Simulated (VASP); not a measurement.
# V2O5 (cubic X2O5 type) (Pn-3m) in VASP: further runs

V2O5 (cubic X2O5 type) is run at these levels: PBE; tasks: single point.

Program: VASP 6.6.1. These are calculated values, not measurements. Logs are shortened: lines on timing, memory, paths and dates and some standing lists are left out, and cuts for length are marked.

## (1) The cell of the first run

Symmetry: Pn-3m, No. 224, cubic system. Conventional cell: a = 4.996 Å, b = 4.996 Å, c = 4.996 Å, α = 90.00°, β = 90.00°, γ = 90.00°. Within 2.9 Å of V (site symmetry -3m) lie 12 O at 2.16 to 2.50 Å. O (site symmetry -3m) has 6 O at 2.16 Å and 6 V at 2.50 Å within 2.9 Å. Within 2.9 Å of O (site symmetry -42m) lie 4 V at 2.16 Å and 8 O at 2.16 to 2.50 Å.

## (2) Single point, PBE

Contents of INCAR:

```
PREC = Accurate
ENCUT = 520
EDIFF = 1E-7
ISMEAR = -1
SIGMA = 0.06122561905347299
LREAL = F
LASPH = T
NELM = 100
ALGO = Normal
ISIF = 2
LWAVE = F
LCHARG = F
GGA = PE
NBANDS = 69
```

Contents of KPOINTS:

```
regular mesh
0
Gamma
  11 11 11
```

Contents of POSCAR:

```
V2O5
1.0
    4.9963062004      0.0000000000      0.0000000000
    0.0000000000      4.9963062004      0.0000000000
    0.0000000000      0.0000000000      4.9963062004
V O
4 10
Direct
    0.0000000000      0.0000000000      0.0000000000
    0.5000000000      0.5000000000      0.0000000000
    0.5000000000      0.0000000000      0.5000000000
    0.0000000000      0.5000000000      0.5000000000
    0.5000000000      0.0000000000      0.0000000000
    0.0000000000      0.5000000000      0.0000000000
    0.0000000000      0.0000000000      0.5000000000
    0.5000000000      0.5000000000      0.5000000000
    0.7500000000      0.7500000000      0.2500000000
    0.7500000000      0.2500000000      0.7500000000
    0.2500000000      0.7500000000      0.7500000000
    0.7500000000      0.2500000000      0.2500000000
    0.2500000000      0.7500000000      0.2500000000
    0.2500000000      0.2500000000      0.7500000000
```

Potentials or basis: VASP PAW PBE potentials, release 64 (V_sv, O).

Run with:

```bash
$ cat potpaw_PBE.64/V_sv/POTCAR potpaw_PBE.64/O/POTCAR > POTCAR
$ mpirun -np 1 vasp_std > vasp.out
```

OUTCAR:

```text
PREC = Accurate
   ENCUT = 520
   EDIFF = 1E-7
   ISMEAR = -1
   LREAL = F
   LASPH = T
   NELM = 100
   ISIF = 2
   GGA = PE

 ion  position               nearest neighbor table
   1  0.000  0.000  0.000-   9 2.16  10 2.16  11 2.16  12 2.16  13 2.16  14 2.16
   2  0.500  0.500  0.000-   9 2.16  10 2.16  11 2.16  12 2.16  13 2.16  14 2.16
   3  0.500  0.000  0.500-   9 2.16  10 2.16  11 2.16  12 2.16  13 2.16  14 2.16
   4  0.000  0.500  0.500-   9 2.16  10 2.16  11 2.16  12 2.16  13 2.16  14 2.16
   5  0.500  0.000  0.000-
   6  0.000  0.500  0.000-
   7  0.000  0.000  0.500-
   8  0.500  0.500  0.500-
   9  0.750  0.750  0.250-   1 2.16   2 2.16   3 2.16   4 2.16
  10  0.750  0.250  0.750-   1 2.16   2 2.16   3 2.16   4 2.16
  11  0.250  0.750  0.750-   1 2.16   2 2.16   3 2.16   4 2.16
  12  0.750  0.250  0.250-   1 2.16   2 2.16   3 2.16   4 2.16
  13  0.250  0.750  0.250-   1 2.16   2 2.16   3 2.16   4 2.16
  14  0.250  0.250  0.750-   1 2.16   2 2.16   3 2.16   4 2.16

  LATTYP: Found a simple cubic cell.
 ALAT       =     4.9963062004

  Lattice vectors:

 A1 = (   4.9963062004,   0.0000000000,   0.0000000000)
 A2 = (   0.0000000000,   4.9963062004,   0.0000000000)
 A3 = (   0.0000000000,   0.0000000000,   4.9963062004)

Analysis of symmetry for initial positions (statically):
=====================================================================
 Subroutine PRICEL returns:
 Original cell was already a primitive cell.

 Routine SETGRP: Setting up the symmetry group for a
 simple cubic supercell.

 Subroutine GETGRP returns: Found 48 space group operations
 (whereof 12 operations were pure point group operations)
 out of a pool of 48 trial point group operations.

The static configuration has the point symmetry D_3d.
 The point group associated with its full space group is O_h .

Analysis of symmetry for dynamics (positions and initial velocities):
=====================================================================
 Subroutine PRICEL returns:
 Original cell was already a primitive cell.

 Routine SETGRP: Setting up the symmetry group for a
 simple cubic supercell.

 Subroutine GETGRP returns: Found 48 space group operations
 (whereof 12 operations were pure point group operations)
 out of a pool of 48 trial point group operations.

The dynamic configuration has the point symmetry D_3d.
[... 137 lines left out ...]
   EMIN   =  10.00;   EMAX   =-10.00  energy-range for DOS
   EFERMI =   0.00;   METHOD = LEGACY
   ISMEAR =    -1;   SIGMA  =   0.06  broadening in eV -4-tet -1-fermi 0-gaus
   EFERMI_NEDOS =   21; number of points for ismear=-14 and -15
   IALGO  =     38    algorithm
   IMIX   =      4    mixing-type and parameters
     AMIX     =   0.40;   BMIX     =  1.00
     AMIX_MAG =   1.60;   BMIX_MAG =  1.00
  volume/ion in A,a.u.               =       8.91        60.12
  Fermi-wavevector in a.u.,A,eV,Ry     =   1.579423  2.984677 33.940781  2.494577
  Thomas-Fermi vector in A             =   2.679805
   LORBIT       =      0    0 simple, 1 ext, 2 COOP (PROOUT), +10 PAW based schemes
   GGA     = PE    functional components
   LHFCALC =     F    Hartree Fock is set to
   AEXX    =    0.0000 exact exchange contribution
   IVDW    =     0    specifies the selected vdW correction
   LEPSILON=     F    determine dielectric tensor
   LRPA    =     F    only Hartree local field effects (RPA)
 non-spin polarized calculation
  energy-cutoff  :      520.00
  volume of cell :      124.72
 maximum number of plane-waves:      3407
 NGX is ok and might be reduce to    40
   NGX = 19   NGY = 19   NGZ = 19

 number of electron     111.9999975 magnetization

 Free energy of the ion-electron system (eV)
  ---------------------------------------------------
  ext. energy  EPLUGINS =         0.00000000
  ---------------------------------------------------
  free energy    TOTEN  =       -92.21555786 eV

  energy without entropy =      -92.08515657  energy(sigma->0) =      -92.15035721

 E-fermi :   6.7983     XC(G=0): -12.5447

 val. band max:        6.7970726034   @ k =   0.3636   0.0000   0.0000
 cond. band min:       6.7997297642   @ k =   0.4545   0.1818   0.0000
 fundamental gap:      0.0026571608
 Fermi energy:         6.7983125973

 k-point     1 :       0.0000    0.0000    0.0000
  band No.  band energies     occupation
      1     -58.6416      2.00000
      2     -58.6346      2.00000
      3     -58.6346      2.00000
      4     -58.6346      2.00000
      5     -32.4469      2.00000
      6     -32.4469      2.00000
[... 1693 lines left out ...]
     67       8.0491      0.00000
     68       8.1004      0.00000

 [... further k-points ...]

 [bands above 68 left out]

------------------------ aborting loop because EDIFF is reached ----------------------------------------

  FORCE on cell =-STRESS in cart. coord.  units (eV):
  Direction    XX          YY          ZZ          XY          YZ          ZX
  --------------------------------------------------------------------------------------
  -------------------------------------------------------------------------------------
  Total       -6.2037343     -6.2037343     -6.2037343      0.0000000     -0.0000000     -0.0000000
  in kB      -79.6923491    -79.6923491    -79.6923491      0.0000000     -0.0000000     -0.0000000
  external PRESSURE =     -79.6923491 kB  Pullay stress =       0.0000000 kB

 VOLUME and BASIS-vectors are now :
 -----------------------------------------------------------------------------
  energy-cutoff  :      520.00
  volume of cell :      124.72
      direct lattice vectors                 reciprocal lattice vectors
     4.996306200  0.000000000  0.000000000     0.200147861  0.000000000  0.000000000
     0.000000000  4.996306200  0.000000000     0.000000000  0.200147861  0.000000000
     0.000000000  0.000000000  4.996306200     0.000000000  0.000000000  0.200147861

 POSITION                                       TOTAL-FORCE (eV/Angst)
 -----------------------------------------------------------------------------------
      0.00000      0.00000      0.00000         0.000000     -0.000000      0.000000
      2.49815      2.49815      0.00000         0.000000     -0.000000      0.000000
      2.49815      0.00000      2.49815         0.000000     -0.000000      0.000000
      0.00000      2.49815      2.49815         0.000000     -0.000000      0.000000
      2.49815      0.00000      0.00000         0.000000     -0.000000      0.000000
      0.00000      2.49815      0.00000         0.000000     -0.000000      0.000000
      0.00000      0.00000      2.49815         0.000000     -0.000000      0.000000
      2.49815      2.49815      2.49815         0.000000     -0.000000      0.000000
      3.74723      3.74723      1.24908         0.000000      0.000000     -0.000000
      3.74723      1.24908      3.74723        -0.000000     -0.000000     -0.000000
      1.24908      3.74723      3.74723         0.000000      0.000000     -0.000000
      3.74723      1.24908      1.24908        -0.000000      0.000000      0.000000
      1.24908      3.74723      1.24908        -0.000000      0.000000      0.000000
      1.24908      1.24908      3.74723        -0.000000      0.000000      0.000000
 -----------------------------------------------------------------------------------
    total drift:                               -0.000000      0.000000     -0.000000

  FREE ENERGIE OF THE ION-ELECTRON SYSTEM (eV)
  ---------------------------------------------------
  free  energy   TOTEN  =       -92.2155578564 eV

  energy  without entropy=      -92.0851565660  energy(sigma->0) =      -92.15035721
```

OSZICAR:

```text
N       E                     dE             d eps       ncg     rms          rms(c)
[... 14 lines left out ...]
DAV:  15    -0.922164157838E+02    0.17778E-02   -0.39054E-03 10228   0.209E-01    0.408E-01
DAV:  16    -0.922158885084E+02    0.52728E-03   -0.72476E-03 10982   0.296E-01    0.249E-01
DAV:  17    -0.922155936427E+02    0.29487E-03   -0.60300E-04 10674   0.108E-01    0.811E-02
DAV:  18    -0.922155615135E+02    0.32129E-04   -0.83145E-05 10655   0.288E-02    0.202E-02
DAV:  19    -0.922155594952E+02    0.20183E-05   -0.31034E-06 10343   0.829E-03    0.135E-02
DAV:  20    -0.922155580351E+02    0.14600E-05   -0.56888E-06 10973   0.913E-03    0.485E-03
DAV:  21    -0.922155578404E+02    0.19470E-06   -0.19936E-07  6001   0.209E-03    0.182E-03
DAV:  22    -0.922155578564E+02   -0.16031E-07   -0.16121E-07  5493   0.120E-03
   1 F= -.92215558E+02 E0= -.92150357E+02  d E =-.130401E+00
```

stdout:

```text
POSCAR found type information on POSCAR V O
 POSCAR found :  2 types and      14 ions
 scaLAPACK will be used
 LDA part: xc-table for (Slater+PW92), standard interpolation
 POSCAR, INCAR and KPOINTS ok, starting setup
 FFT: planning ... GRIDC
 FFT: planning ... GRID_SOFT
 FFT: planning ... GRID
 WAVECAR not read
 entering main loop
```

Wall time 22 min (1 thread of Intel Xeon 8259CL, shared host); peak memory 0.46 GiB.

Results:

| Property | Result |
| --- | --- |
| Free energy | -92.2156 eV |
| Pressure | -8.0 GPa |
| Band gap on the k mesh | zero (bands 56 and 57 overlap by 0.56 eV) |

Caveat: the cell stands under tension; the run has no spin polarisation.

## (3) Single point, PBE

This run uses another cell than the first one, of 8.39 Å³/atom.

Contents of INCAR:

```
SYSTEM = V2O5
PREC = Accurate
ENCUT = 520
EDIFF = 1E-6
ISMEAR = -1
SIGMA = 0.06122561905347299
LREAL = .FALSE.
LASPH = .TRUE.
NELM = 80
ALGO = Normal
ISIF = 2
LWAVE = .FALSE.
LCHARG = .FALSE.
GGA = PE
NBANDS = 69
```

Contents of KPOINTS:

```
regular mesh
0
G
  8 8 8
  0 0 0
```

Changes to POSCAR since step 2:

```diff
@@ -2,5 +2,5 @@
 1.0
-    4.9963062004      0.0000000000      0.0000000000
-    0.0000000000      4.9963062004      0.0000000000
-    0.0000000000      0.0000000000      4.9963062004
+    4.8983140412      0.0000000000      0.0000000000
+    0.0000000000      4.8983140412      0.0000000000
+    0.0000000000      0.0000000000      4.8983140412
 V O
```

Potentials or basis: VASP PAW PBE potentials, release 64 (V_sv, O).

Run with:

```bash
$ cat potpaw_PBE.64/V_sv/POTCAR potpaw_PBE.64/O/POTCAR > POTCAR
$ mpirun -np 1 vasp_std > vasp.out
```

Wall time 4.4 min (1 thread of Intel Xeon Platinum 8488C (Sapphire Rapids), shared host); peak memory 0.32 GiB.

The run converged. Its results:

| Quantity | Value |
| --- | --- |
| Free energy | -92.2750 eV |
| Pressure | 5.4 GPa |
| Band gap on the k mesh | zero (bands 56 and 57 overlap by 0.58 eV) |

Levels at points of the mesh, in eV from the Fermi level:
```
           k point  band 53  band 54  band 55  band 56  band 57  band 58  band 59  band 60
(0.00, 0.00, 0.00)    -0.17     0.31     0.31     0.31     0.31     0.31     0.31     0.34
(0.50, 0.00, 0.00)    -0.85    -0.85    -0.61    -0.61    -0.22    -0.22     0.08     0.08
(0.50, 0.50, 0.00)    -0.04    -0.04     0.05     0.05     0.28     0.28     0.41     0.41
(0.50, 0.50, 0.50)    -1.14    -0.76    -0.76    -0.76     1.02     1.02     1.02     1.13
```

Caveat: the cell stands under pressure; the run has no spin polarisation.

## (4) Single point, PBE

This run uses another cell than the first one, of 8.39 Å³/atom.

Contents of INCAR:

```
PREC = Accurate
ENCUT = 520
EDIFF = 1E-7
ISMEAR = -1
SIGMA = 0.06122561905347299
LREAL = False
LASPH = True
NELM = 60
ALGO = Normal
ISIF = 2
LWAVE = False
LCHARG = False
GGA = PE
NBANDS = 69
```

Contents of KPOINTS:

```
Automatic mesh
0
Gamma
  8 8 8
```

POSCAR is that of step 3.

Run with:

```bash
$ cat potpaw_PBE.64/V_sv/POTCAR potpaw_PBE.64/O/POTCAR > POTCAR
$ mpirun -np 1 vasp_std > vasp.out
```

It took 4.3 min on 1 thread of Intel Xeon Platinum 8488C (Sapphire Rapids), shared host; peak memory 0.33 GiB.

Results (log left out):

```yaml
Free_energy: -92.2750 eV
Pressure: 5.3 GPa
Band_gap_on_the_k_mesh: zero (bands 56 and 57 overlap by 0.58 eV)
```

Levels at points of the mesh, in eV from the Fermi level:
| k point | band 54 | band 55 | band 56 | band 57 | band 58 | band 59 |
| --- | --- | --- | --- | --- | --- | --- |
| (0.00, 0.00, 0.00) | 0.31 | 0.31 | 0.31 | 0.31 | 0.31 | 0.31 |
| (0.50, 0.00, 0.00) | -0.85 | -0.61 | -0.61 | -0.22 | -0.22 | 0.08 |
| (0.50, 0.50, 0.00) | -0.04 | 0.05 | 0.05 | 0.28 | 0.28 | 0.41 |
| (0.50, 0.50, 0.50) | -0.76 | -0.76 | -0.76 | 1.02 | 1.02 | 1.02 |

Caveat: the cell stands under pressure; the run has no spin polarisation.
